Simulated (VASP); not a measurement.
# GaP (F-43m) in VASP: single point with PBE

Aim: the single point of GaP with PBE.

Everything below comes from runs of VASP 6.6.1. Logs are shortened: lines on timing, memory, paths and dates and some standing lists are left out, and cuts for length are marked.

## 1. The cell of the first run

It takes space group F-43m (No. 216, cubic). The conventional cell has a = 5.505 Å, b = 5.505 Å, c = 5.505 Å, α = 90.00°, β = 90.00°, γ = 90.00°. Ga (site symmetry -43m) has 4 P at 2.38 Å within 3.1 Å. Within 3.1 Å of P (site symmetry -43m) lie 4 Ga at 2.38 Å.

## 2. Single point, PBE

Input file INCAR:

```
SYSTEM = GaP
ALGO = Normal ; EDIFF = 1E-7
ENCUT = 520 ; GGA = PE
ISIF = 2 ; ISMEAR = 0
LASPH = .True. ; LCHARG = .False.
LREAL = .False. ; LWAVE = .False.
NBANDS = 16 ; NELM = 100
PREC = Accurate ; SIGMA = 0.02
```

Input file KPOINTS:

```
k-points
0
Gamma
  8 8 8
  0 0 0
```

Input file POSCAR:

```
GaP
1.0
    0.0000000000      2.7525584834      2.7525584834
    2.7525584834      0.0000000000      2.7525584834
    2.7525584834      2.7525584834      0.0000000000
Ga P
1 1
Direct
    0.0000000000      0.0000000000      0.0000000000
    0.7500000000      0.7500000000      0.7500000000
```

Potentials or basis: VASP PAW PBE potentials, release 64 (Ga_d, P).

The run is started by

```console
> cat potpaw_PBE.64/Ga_d/POTCAR potpaw_PBE.64/P/POTCAR > POTCAR
> mpirun -np 1 vasp_std > vasp.out
```

OUTCAR:

```text
SYSTEM = GaP
   EDIFF = 1E-7
   ENCUT = 520
   GGA = PE
   ISIF = 2
   ISMEAR = 0
   LASPH = .True.
   LREAL = .False.
   NELM = 100
   PREC = Accurate

 ion  position               nearest neighbor table
   1  0.000  0.000  0.000-   2 2.38   2 2.38   2 2.38   2 2.38
   2  0.750  0.750  0.750-   1 2.38   1 2.38   1 2.38   1 2.38

  LATTYP: Found a face centered cubic cell.
 ALAT       =     5.5051169668

  Lattice vectors:

 A1 = (   0.0000000000,   2.7525584834,   2.7525584834)
 A2 = (   2.7525584834,   0.0000000000,   2.7525584834)
 A3 = (   2.7525584834,   2.7525584834,   0.0000000000)

Analysis of symmetry for initial positions (statically):
=====================================================================
 Subroutine PRICEL returns:
 Original cell was already a primitive cell.

 Routine SETGRP: Setting up the symmetry group for a
 face centered cubic supercell.

 Subroutine GETGRP returns: Found 24 space group operations
 (whereof 24 operations were pure point group operations)
 out of a pool of 48 trial point group operations.

The static configuration has the point symmetry T_d .

Analysis of symmetry for dynamics (positions and initial velocities):
=====================================================================
 Subroutine PRICEL returns:
 Original cell was already a primitive cell.

 Routine SETGRP: Setting up the symmetry group for a
 face centered cubic supercell.

 Subroutine GETGRP returns: Found 24 space group operations
 (whereof 24 operations were pure point group operations)
 out of a pool of 48 trial point group operations.

The dynamic configuration has the point symmetry T_d .

 Subroutine INISYM returns: Found 24 space group operations
 (whereof 24 operations are pure point group operations),
 and found     1 'primitive' translations

----------------------------------------------------------------------------------------

                                     Primitive cell

  volume of cell :      41.7099

  direct lattice vectors                    reciprocal lattice vectors
     0.000000000  2.752558483  2.752558483    -0.181649183  0.181649183  0.181649183
     2.752558483  0.000000000  2.752558483     0.181649183 -0.181649183  0.181649183
     2.752558483  2.752558483  0.000000000     0.181649183  0.181649183 -0.181649183

  length of vectors
     3.892705538  3.892705538  3.892705538     0.314625614  0.314625614  0.314625614

  position of ions in fractional coordinates (direct lattice)
     0.000000000  0.000000000  0.000000000
     0.750000000  0.750000000  0.750000000

  ion indices of the primitive-cell ions
   primitive index   ion index
                 1           1
                 2           2

----------------------------------------------------------------------------------------

 KPOINTS: k-points

Automatic generation of k-mesh.
 Grid dimensions read from file:
 generate k-points for:    8    8    8

 Generating k-lattice:

  Cartesian coordinates                     Fractional coordinates (reciprocal lattice)
    -0.022706148  0.022706148  0.022706148     0.125000000  0.000000000  0.000000000
     0.022706148 -0.022706148  0.022706148     0.000000000  0.125000000  0.000000000
     0.022706148  0.022706148 -0.022706148     0.000000000  0.000000000  0.125000000

  Length of vectors
     0.039328202  0.039328202  0.039328202

  Shift w.r.t. Gamma in fractional coordinates (k-lattice)
     0.000000000  0.000000000  0.000000000

 Subroutine IBZKPT returns following result:
 ===========================================

 Found     29 irreducible k-points:

 Following reciprocal coordinates:
            Coordinates               Weight
  0.000000  0.000000  0.000000      1.000000
  0.125000  0.000000  0.000000      8.000000
  0.250000  0.000000  0.000000      8.000000
  0.375000  0.000000  0.000000      8.000000
  0.500000  0.000000  0.000000      4.000000
  0.125000  0.125000  0.000000      6.000000
[... 16 lines left out ...]
  0.500000  0.250000  0.125000     48.000000
 -0.375000  0.250000  0.125000     24.000000
 [... further k-points ...]
   k-points           NKPTS =     29   k-points in BZ     NKDIM =     29   number of bands    NBANDS=     16
   number of dos      NEDOS =    301   number of ions     NIONS =      2
   total plane-waves  NPLWV =  27000
   dimension x,y,z NGX =    30 NGY =   30 NGZ =   30
   dimension x,y,z NGXF=    60 NGYF=   60 NGZF=   60
   ions per type =               1   1
   NGX,Y,Z   is equivalent  to a cutoff of  12.81, 12.81, 12.81 a.u.
   NGXF,Y,Z  is equivalent  to a cutoff of  25.62, 25.62, 25.62 a.u.
 SYSTEM =  GaP
   PREC   = accura    normal or accurate (medium, high low for compatibility)
   ISTART =      0    job   : 0-new  1-cont  2-samecut
   ICHARG =      2    charge: 1-file 2-atom 10-const
   ISPIN  =      1    spin polarized calculation?
   LNONCOLLINEAR =      F non collinear calculations
   LSORBIT =      F    spin-orbit coupling
   LASPH  =      T    aspherical Exc in radial PAW
   ENCUT  =  520.0 eV  38.22 Ry    6.18 a.u.   7.24  7.24  7.24*2*pi/ulx,y,z
   NELM   =    100;   NELMIN=  2; NELMDL= -5     # of ELM steps
   EDIFF  = 0.1E-06   stopping-criterion for ELM
   LREAL  =      F    real-space projection
   EDIFFG = 0.1E-05   stopping-criterion for IOM
   NSW    =      0    number of steps for IOM
   IBRION =     -1    ionic relax: 0-MD 1-quasi-New 2-CG
   NFREE  =      0    steps in history (QN), initial steepest desc. (CG)
   ISIF   =      2    stress and relaxation
   ISYM   =      2    0-nonsym 1-usesym 2-fastsym
   POTIM  = 0.5000    time-step for ionic-motion
   TEBEG  =    0.0;   TEEND  =   0.0 temperature during run
   PSTRESS=    0.0 pullay stress
   NELECT =      18.0000    total number of electrons
   NUPDOWN=      -1.0000    fix difference up-down
   EMIN   =  10.00;   EMAX   =-10.00  energy-range for DOS
   EFERMI =   0.00;   METHOD = LEGACY
   ISMEAR =     0;   SIGMA  =   0.02  broadening in eV -4-tet -1-fermi 0-gaus
   EFERMI_NEDOS =   21; number of points for ismear=-14 and -15
   IALGO  =     38    algorithm
   IMIX   =      4    mixing-type and parameters
     AMIX     =   0.40;   BMIX     =  1.00
     AMIX_MAG =   1.60;   BMIX_MAG =  1.00
  volume/ion in A,a.u.               =      20.85       140.74
  Fermi-wavevector in a.u.,A,eV,Ry     =   1.237141  2.337857 20.823951  1.530517
  Thomas-Fermi vector in A             =   2.371720
   LORBIT       =      0    0 simple, 1 ext, 2 COOP (PROOUT), +10 PAW based schemes
   GGA     = PE    functional components
   LHFCALC =     F    Hartree Fock is set to
   AEXX    =    0.0000 exact exchange contribution
   IVDW    =     0    specifies the selected vdW correction
   LEPSILON=     F    determine dielectric tensor
   LRPA    =     F    only Hartree local field effects (RPA)
 non-spin polarized calculation
 Gauss-broadening in eV      SIGMA  =   0.02
  energy-cutoff  :      520.00
  volume of cell :       41.71
 maximum number of plane-waves:      1158
 NGX is ok and might be reduce to    30
   NGX = 15   NGY = 15   NGZ = 15

 number of electron      18.0000003 magnetization

 Free energy of the ion-electron system (eV)
  ---------------------------------------------------
  ext. energy  EPLUGINS =         0.00000000
  ---------------------------------------------------
  free energy    TOTEN  =        -9.12558135 eV

  energy without entropy =       -9.12558135  energy(sigma->0) =       -9.12558135

 E-fermi :   4.5101     XC(G=0):  -9.6971

 val. band max:        4.3520560392   @ k =   0.0000   0.0000   0.0000
 cond. band min:       5.9318787811   @ k =   0.0000   0.0000   0.0000
 fundamental gap:      1.5798227419
 Fermi energy:         4.5101199341

 k-point     1 :       0.0000    0.0000    0.0000
  band No.  band energies     occupation
      1     -10.1521      2.00000
      2     -10.1521      2.00000
      3     -10.1521      2.00000
      4     -10.0613      2.00000
      5     -10.0613      2.00000
      6      -7.9188      2.00000
[... 8 lines left out ...]
     15      14.0974      0.00000
     16      14.0974      0.00000

 k-point     2 :       0.1250    0.0000    0.0000
  band No.  band energies     occupation
      1     -10.1639      2.00000
      2     -10.1479      2.00000
      3     -10.1479      2.00000
      4     -10.0613      2.00000
      5     -10.0613      2.00000
      6      -7.7244      2.00000
[... 8 lines left out ...]
     15      13.4915      0.00000
     16      13.9126      0.00000

 k-point     3 :       0.2500    0.0000    0.0000
  band No.  band energies     occupation
      1     -10.1904      2.00000
      2     -10.1388      2.00000
      3     -10.1388      2.00000
      4     -10.0601      2.00000
      5     -10.0601      2.00000
      6      -7.1737      2.00000
[... 8 lines left out ...]
     15      13.3075      0.00000
     16      14.1989      0.00000

 k-point     4 :       0.3750    0.0000    0.0000
  band No.  band energies     occupation
      1     -10.2146      2.00000
      2     -10.1318      2.00000
      3     -10.1318      2.00000
      4     -10.0568      2.00000
      5     -10.0568      2.00000
      6      -6.4104      2.00000
[... 8 lines left out ...]
     15      14.4635      0.00000
     16      14.4635      0.00000
[... 324 lines left out ...]
 k-point    22 :       0.3750    0.2500    0.1250
  band No.  band energies     occupation
      1     -10.2116      2.00000
      2     -10.1280      2.00000
      3     -10.1244      2.00000
      4     -10.0707      2.00000
      5     -10.0531      2.00000
      6      -6.7048      2.00000
[... 8 lines left out ...]
     15      15.3554      0.00000
     16      16.5830      0.00000

 k-point    23 :       0.5000    0.2500    0.1250
  band No.  band energies     occupation
      1     -10.2256      2.00000
      2     -10.1246      2.00000
      3     -10.1161      2.00000
      4     -10.0689      2.00000
      5     -10.0532      2.00000
      6      -5.9871      2.00000
[... 8 lines left out ...]
     15      15.7333      0.00000
     16      17.0509      0.00000

 k-point    24 :      -0.3750    0.2500    0.1250
  band No.  band energies     occupation
      1     -10.2307      2.00000
      2     -10.1241      2.00000
      3     -10.1132      2.00000
      4     -10.0657      2.00000
      5     -10.0546      2.00000
      6      -5.5606      2.00000
[... 8 lines left out ...]
     15      16.2470      0.00000
     16      16.6889      0.00000

 [... further k-points ...]
[... 5 lines left out ...]
  --------------------------------------------------------------------------------------
  -------------------------------------------------------------------------------------
  Total        0.0086173      0.0086173      0.0086173      0.0000000      0.0000000      0.0000000
  in kB        0.3310091      0.3310091      0.3310091      0.0000000      0.0000000      0.0000000
  external PRESSURE =       0.3310091 kB  Pullay stress =       0.0000000 kB

 VOLUME and BASIS-vectors are now :
 -----------------------------------------------------------------------------
  energy-cutoff  :      520.00
  volume of cell :       41.71
      direct lattice vectors                 reciprocal lattice vectors
     0.000000000  2.752558483  2.752558483    -0.181649183  0.181649183  0.181649183
     2.752558483  0.000000000  2.752558483     0.181649183 -0.181649183  0.181649183
     2.752558483  2.752558483  0.000000000     0.181649183  0.181649183 -0.181649183

 POSITION                                       TOTAL-FORCE (eV/Angst)
 -----------------------------------------------------------------------------------
      0.00000      0.00000      0.00000         0.000000      0.000000      0.000000
      4.12884      4.12884      4.12884        -0.000000     -0.000000     -0.000000
 -----------------------------------------------------------------------------------
    total drift:                               -0.000002     -0.000002     -0.000002

  FREE ENERGIE OF THE ION-ELECTRON SYSTEM (eV)
  ---------------------------------------------------
  free  energy   TOTEN  =        -9.1255813475 eV

  energy  without entropy=       -9.1255813475  energy(sigma->0) =       -9.12558135
```

Wall time 23 s (1 thread of Intel Xeon 6975P-C, shared host); peak memory 0.17 GiB.

Results:

```yaml
Free_energy: -9.1256 eV
Pressure: 0.0 GPa
Band_gap_on_the_k_mesh: 1.58 eV, direct
```

A k mesh can miss the band edges.
